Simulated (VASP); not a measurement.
# C17O in VASP: further runs

The runs below take C17O through single point, with PBE+D3(BJ).

Program: VASP 6.6.1. These are calculated values, not measurements. Logs are shortened: lines on timing, memory, paths and dates and some standing lists are left out, and cuts for length are marked.

### 1 The cell of the first run

The cell holds a slab with vacuum, 18 atoms: a = 4.930 Å, b = 4.413 Å, c = 23.665 Å, α = 90.00°, β = 90.00°, γ = 90.11°.

### 2 Single point, PBE+D3(BJ)

Contents of INCAR:

```
PREC = Accurate
ENCUT = 520
EDIFF = 1E-7
ISMEAR = 0
SIGMA = 0.05
LREAL = Auto
LASPH = T
NELM = 100
ALGO = Normal
ISIF = 2
LWAVE = F
LCHARG = F
LDIPOL = T
IDIPOL = 3
DIPOL = 0.5 0.5 0.311
GGA = PE
IVDW = 12
NBANDS = 52
```

Contents of KPOINTS:

```
regular mesh
0
Gamma
  6 6 1
```

Contents of POSCAR:

```
C17O
1.0
    4.9298867130      0.0000000000      0.0000000000
   -0.0081547558      4.4132984516      0.0000000000
    0.0000000000      0.0000000000     23.6650337471
C O
17 1
Direct
    0.3745684085      0.7405378974      0.1690257467
    0.8745684085      0.7405378974      0.1690257467
    0.1243974091      0.6365956441      0.1920114160
    0.6243974091      0.6365956441      0.1920114160
    0.1240513173      0.4291046681      0.2380452569
    0.6240513173      0.4291046681      0.2380452569
    0.3738803179      0.3251624149      0.2610309261
    0.8738803179      0.3251624149      0.2610309261
    0.3735338584      0.1126520408      0.3070664644
    0.8735338584      0.1126520408      0.3070664644
    0.1233638388      0.0072945126      0.3289983678
    0.6233638388      0.0072945126      0.3289983678
    0.1229920122      0.7810454900      0.3748118563
    0.6229920122      0.7810454900      0.3748118563
    0.3728273188      0.6826774530      0.3936201337
    0.8728273188      0.6826774530      0.3936201337
    0.4978273188      0.9326774530      0.5563074149
    0.4978273188      0.9326774530      0.5077125127
```

Potentials or basis: VASP PAW PBE potentials, release 64 (C, O).

Launch:

```sh
$ cat potpaw_PBE.64/C/POTCAR potpaw_PBE.64/O/POTCAR > POTCAR
$ mpirun -np 1 vasp_std > vasp.out
```

OUTCAR:

```text
PREC = Accurate
   ENCUT = 520
   EDIFF = 1E-7
   ISMEAR = 0
   LREAL = Auto
   LASPH = T
   NELM = 100
   ISIF = 2
   GGA = PE
   IVDW = 12
 IVDW          = 12

 ion  position               nearest neighbor table
   1  0.375  0.741  0.169-   3 1.42   4 1.42
   2  0.875  0.741  0.169-   4 1.42   3 1.42
   3  0.124  0.637  0.192-   1 1.42   5 1.42   2 1.42
   4  0.624  0.637  0.192-   2 1.42   6 1.42   1 1.42
   5  0.124  0.429  0.238-   8 1.42   7 1.42   3 1.42
   6  0.624  0.429  0.238-   7 1.42   8 1.42   4 1.42
   7  0.374  0.325  0.261-   6 1.42   5 1.42   9 1.44
   8  0.874  0.325  0.261-   5 1.42   6 1.42  10 1.44
   9  0.374  0.113  0.307-  11 1.42  12 1.42   7 1.44
  10  0.874  0.113  0.307-  12 1.42  11 1.42   8 1.44
  11  0.123  0.007  0.329-   9 1.42  10 1.42  13 1.47
  12  0.623  0.007  0.329-  10 1.42   9 1.42  14 1.47
  13  0.123  0.781  0.375-  15 1.38  16 1.38  11 1.47
  14  0.623  0.781  0.375-  16 1.38  15 1.38  12 1.47
  15  0.373  0.683  0.394-  13 1.38  14 1.38
  16  0.873  0.683  0.394-  14 1.38  13 1.38
  17  0.498  0.933  0.556-  18 1.15
  18  0.498  0.933  0.508-  17 1.15

  Warning from LATTYP: Monoclinic adjustment (A1->A3, A2->A1, A3->A2)!
  LATTYP: Found a simple monoclinic cell.
 ALAT       =     4.4133059856
 B/A-ratio  =     5.3622009949
 C/A-ratio  =     1.1170507391
 COS(beta)  =    -0.0018477658

  Lattice vectors:

 A1 = (  -0.0081547558,   4.4132984516,   0.0000000000)
 A2 = (   0.0000000000,   0.0000000000,  23.6650337471)
 A3 = (   4.9298867130,   0.0000000000,   0.0000000000)

Analysis of symmetry for initial positions (statically):
=====================================================================
 Subroutine PRICEL returns:
 Original cell was already a primitive cell.

 Routine SETGRP: Setting up the symmetry group for a
 simple monoclinic supercell.

 Subroutine GETGRP returns: Found  1 space group operations
 (whereof  1 operations were pure point group operations)
 out of a pool of  4 trial point group operations.

The static configuration has the point symmetry C_1 .

Analysis of symmetry for dynamics (positions and initial velocities):
=====================================================================
 Subroutine PRICEL returns:
 Original cell was already a primitive cell.

 Routine SETGRP: Setting up the symmetry group for a
 simple monoclinic supercell.

 Subroutine GETGRP returns: Found  1 space group operations
 (whereof  1 operations were pure point group operations)
 out of a pool of  4 trial point group operations.

The dynamic configuration has the point symmetry C_1 .

 Subroutine INISYM returns: Found  1 space group operations
 (whereof  1 operations are pure point group operations),
 and found     1 'primitive' translations

----------------------------------------------------------------------------------------

                                     Primitive cell

  volume of cell :     514.8816

  direct lattice vectors                    reciprocal lattice vectors
     4.929886713  0.000000000  0.000000000     0.202844418  0.000374810  0.000000000
    -0.008154756  4.413298452  0.000000000     0.000000000  0.226587894  0.000000000
     0.000000000  0.000000000 23.665033747     0.000000000  0.000000000  0.042256437

  length of vectors
     4.929886713  4.413305986 23.665033747     0.202844764  0.226587894  0.042256437

  position of ions in fractional coordinates (direct lattice)
     0.374568408  0.740537897  0.169025747
     0.874568408  0.740537897  0.169025747
     0.124397409  0.636595644  0.192011416
     0.624397409  0.636595644  0.192011416
     0.124051317  0.429104668  0.238045257
     0.624051317  0.429104668  0.238045257
[... 10 lines left out ...]
     0.497827319  0.932677453  0.556307415
     0.497827319  0.932677453  0.507712513

  ion indices of the primitive-cell ions
   primitive index   ion index
                 1           1
                 2           2
                 3           3
                 4           4
                 5           5
                 6           6
[... 10 lines left out ...]
                17          17
                18          18

----------------------------------------------------------------------------------------

 KPOINTS: regular mesh

Automatic generation of k-mesh.
 Grid dimensions read from file:
 generate k-points for:    6    6    1

 Generating k-lattice:

  Cartesian coordinates                     Fractional coordinates (reciprocal lattice)
     0.033807403  0.000062468  0.000000000     0.166666667  0.000000000  0.000000000
     0.000000000  0.037764649  0.000000000     0.000000000  0.166666667  0.000000000
     0.000000000  0.000000000  0.042256437     0.000000000  0.000000000  1.000000000

  Length of vectors
     0.033807461  0.037764649  0.042256437

  Shift w.r.t. Gamma in fractional coordinates (k-lattice)
     0.000000000  0.000000000  0.000000000

 Subroutine IBZKPT returns following result:
 ===========================================

 Found     20 irreducible k-points:

 Following reciprocal coordinates:
            Coordinates               Weight
  0.000000  0.000000  0.000000      1.000000
  0.166667  0.000000  0.000000      2.000000
  0.333333  0.000000  0.000000      2.000000
  0.500000  0.000000  0.000000      1.000000
  0.000000  0.166667  0.000000      2.000000
  0.166667  0.166667  0.000000      2.000000
[... 12 lines left out ...]
  0.333333  0.500000  0.000000      2.000000
  0.500000  0.500000  0.000000      1.000000
   k-points           NKPTS =     20   k-points in BZ     NKDIM =     20   number of bands    NBANDS=     52
   number of dos      NEDOS =    301   number of ions     NIONS =     18
   total plane-waves  NPLWV = 259200
   dimension x,y,z NGX =    40 NGY =   36 NGZ =  180
   dimension x,y,z NGXF=    80 NGYF=   72 NGZF=  360
   ions per type =              17   1
   NGX,Y,Z   is equivalent  to a cutoff of  13.49, 13.56, 12.64 a.u.
   NGXF,Y,Z  is equivalent  to a cutoff of  26.98, 27.12, 25.29 a.u.
 SYSTEM =  unknown system
   PREC   = accura    normal or accurate (medium, high low for compatibility)
   ISTART =      0    job   : 0-new  1-cont  2-samecut
   ICHARG =      2    charge: 1-file 2-atom 10-const
   ISPIN  =      1    spin polarized calculation?
   LNONCOLLINEAR =      F non collinear calculations
   LSORBIT =      F    spin-orbit coupling
   LASPH  =      T    aspherical Exc in radial PAW
   ENCUT  =  520.0 eV  38.22 Ry    6.18 a.u.   9.17  8.21 44.00*2*pi/ulx,y,z
   NELM   =    100;   NELMIN=  2; NELMDL= -5     # of ELM steps
   EDIFF  = 0.1E-06   stopping-criterion for ELM
   LREAL  =      T    real-space projection
   EDIFFG = 0.1E-05   stopping-criterion for IOM
   NSW    =      0    number of steps for IOM
   IBRION =     -1    ionic relax: 0-MD 1-quasi-New 2-CG
   NFREE  =      0    steps in history (QN), initial steepest desc. (CG)
   ISIF   =      2    stress and relaxation
   ISYM   =      2    0-nonsym 1-usesym 2-fastsym
   POTIM  = 0.5000    time-step for ionic-motion
   TEBEG  =    0.0;   TEEND  =   0.0 temperature during run
   PSTRESS=    0.0 pullay stress
   NELECT =      74.0000    total number of electrons
   NUPDOWN=      -1.0000    fix difference up-down
   EMIN   =  10.00;   EMAX   =-10.00  energy-range for DOS
   EFERMI =   0.00;   METHOD = LEGACY
   ISMEAR =     0;   SIGMA  =   0.05  broadening in eV -4-tet -1-fermi 0-gaus
   EFERMI_NEDOS =   21; number of points for ismear=-14 and -15
   IALGO  =     38    algorithm
   IMIX   =      4    mixing-type and parameters
     AMIX     =   0.40;   BMIX     =  1.00
     AMIX_MAG =   1.60;   BMIX_MAG =  1.00
  volume/ion in A,a.u.               =      28.60       193.03
  Fermi-wavevector in a.u.,A,eV,Ry     =   0.857531  1.620498 10.005162  0.735359
  Thomas-Fermi vector in A             =   1.974598
   LORBIT       =      0    0 simple, 1 ext, 2 COOP (PROOUT), +10 PAW based schemes
   GGA     = PE    functional components
   LHFCALC =     F    Hartree Fock is set to
   AEXX    =    0.0000 exact exchange contribution
   IVDW    =    12    specifies the selected vdW correction
   LEPSILON=     F    determine dielectric tensor
   LRPA    =     F    only Hartree local field effects (RPA)
 non-spin polarized calculation
 Gauss-broadening in eV      SIGMA  =   0.05
  energy-cutoff  :      520.00
  volume of cell :      514.88
 maximum number of plane-waves:     13916
 NGX is ok and might be reduce to    40

 dipolmoment           0.000000      0.000000      0.352725 electrons x Angstroem

 number of electron      74.0000004 magnetization

 dipolmoment           0.000000      0.000000     -0.050922 electrons x Angstroem

 Free energy of the ion-electron system (eV)
  ---------------------------------------------------
  ext. energy  EPLUGINS =         0.00000000
  ---------------------------------------------------
  free energy    TOTEN  =      -149.15563437 eV

  energy without entropy =     -149.13233393  energy(sigma->0) =     -149.14398415

 E-fermi :  -2.8961     XC(G=0):  -4.1806

 val. band max:       -2.9005540723   @ k =   0.5000   0.0000   0.0000
 cond. band min:      -2.8946002073   @ k =   0.5000   0.1667   0.0000
 fundamental gap:      0.0059538650
 Fermi energy:        -2.8960624210

 k-point     1 :       0.0000    0.0000    0.0000
  band No.  band energies     occupation
      1     -26.5245      2.00000
      2     -21.9368      2.00000
      3     -20.8051      2.00000
      4     -19.1646      2.00000
      5     -17.6820      2.00000
      6     -17.6517      2.00000
[... 41 lines left out ...]
     48       2.6195      0.00000
     49       2.9171      0.00000

 k-point     2 :       0.1667    0.0000    0.0000
  band No.  band energies     occupation
      1     -26.5243      2.00000
      2     -21.8138      2.00000
      3     -20.6849      2.00000
      4     -19.0497      2.00000
      5     -18.9230      2.00000
      6     -17.8841      2.00000
[... 928 lines left out ...]
 k-point    20 :       0.5000    0.5000    0.0000
  band No.  band energies     occupation
      1     -26.5211      2.00000
      2     -20.6425      2.00000
      3     -20.6409      2.00000
      4     -19.7545      2.00000
      5     -19.7522      2.00000
      6     -18.2956      2.00000
[... 41 lines left out ...]
     48       4.2439      0.00000
     49       4.9764      0.00000
 [bands above 49 left out]

------------------------ aborting loop because EDIFF is reached ----------------------------------------

 vacuum level on the upper side and lower side of the slab       (xc-potential included)        -0.290         0.117

 Edisp (eV)   -1.96603

 E8    (eV) :    -0.5770

  FORCE on cell =-STRESS in cart. coord.  units (eV):
  Direction    XX          YY          ZZ          XY          YZ          ZX
  --------------------------------------------------------------------------------------
  -------------------------------------------------------------------------------------
  Total       2.51546    -0.10160    -0.83201     0.01783    -0.13386     0.02568
  in kB       7.82744    -0.31615    -2.58900     0.05547    -0.41655     0.07990
  external pressure =        1.64 kB  Pullay stress =        0.00 kB

 VOLUME and BASIS-vectors are now :
 -----------------------------------------------------------------------------
  energy-cutoff  :      520.00
  volume of cell :      514.88
      direct lattice vectors                 reciprocal lattice vectors
     4.929886713  0.000000000  0.000000000     0.202844418  0.000374810  0.000000000
    -0.008154756  4.413298452  0.000000000     0.000000000  0.226587894  0.000000000
     0.000000000  0.000000000 23.665033747     0.000000000  0.000000000  0.042256437

 POSITION                                       TOTAL-FORCE (eV/Angst)
 -----------------------------------------------------------------------------------
      1.84054      3.26821      4.00000        -0.004221     -1.163938      1.518146
      4.30548      3.26821      4.00000         0.004550     -1.158735      1.520294
      0.60807      2.80949      4.54396        -0.003524      1.855510     -2.294019
      3.07302      2.80949      4.54396        -0.002570      1.862721     -2.300486
      0.60806      1.89377      5.63335         0.002948     -0.842016      0.993074
      3.07300      1.89377      5.63335         0.004246     -0.844897      0.990490
[... 10 lines left out ...]
      2.44663      4.11618     13.16503        -0.001385     -0.005530     -0.704436
      2.44663      4.11618     12.01503         0.011754      0.047348      0.767292
 -----------------------------------------------------------------------------------
    total drift:                               -0.004825     -0.002607      0.017296

  FREE ENERGIE OF THE ION-ELECTRON SYSTEM (eV)
  ---------------------------------------------------
  free  energy   TOTEN  =      -151.1216672800 eV

  energy  without entropy=     -151.0983668404  energy(sigma->0) =     -151.11001706

 vacuum level on the upper side and lower side of the slab         2.950         3.372
```

It took 24 min on 1 thread of Intel Xeon Platinum 8259CL at 2.50GHz (Skylake/Cascade Lake), shared host; peak memory 0.71 GiB.

What came out:

```
Free energy                : -151.1217 eV
Largest force              : 2.960 eV/Å
Band gap on the k mesh     : zero (bands 37 and 38 overlap by 0.03 eV)
Dispersion energy per atom : -0.109 eV
```

Forces in eV/Å, atoms in the order of the input:
```
C   -0.004 -1.164  1.518
C    0.005 -1.159  1.520
C   -0.004  1.856 -2.294
C   -0.003  1.863 -2.300
C    0.003 -0.842  0.993
C    0.004 -0.845  0.990
C    0.001  0.159 -0.212
C    0.000  0.157 -0.218
C   -0.010 -0.021  0.006
C    0.015 -0.031  0.007
C    0.010  0.044 -0.044
C   -0.006  0.012 -0.024
C   -0.009  0.009  0.004
C    0.005 -0.062  0.040
C   -0.037 -0.016 -0.095
C    0.019 -0.002  0.045
C   -0.001 -0.006 -0.704
O    0.012  0.047  0.767
```

[end of part 1 of 2]
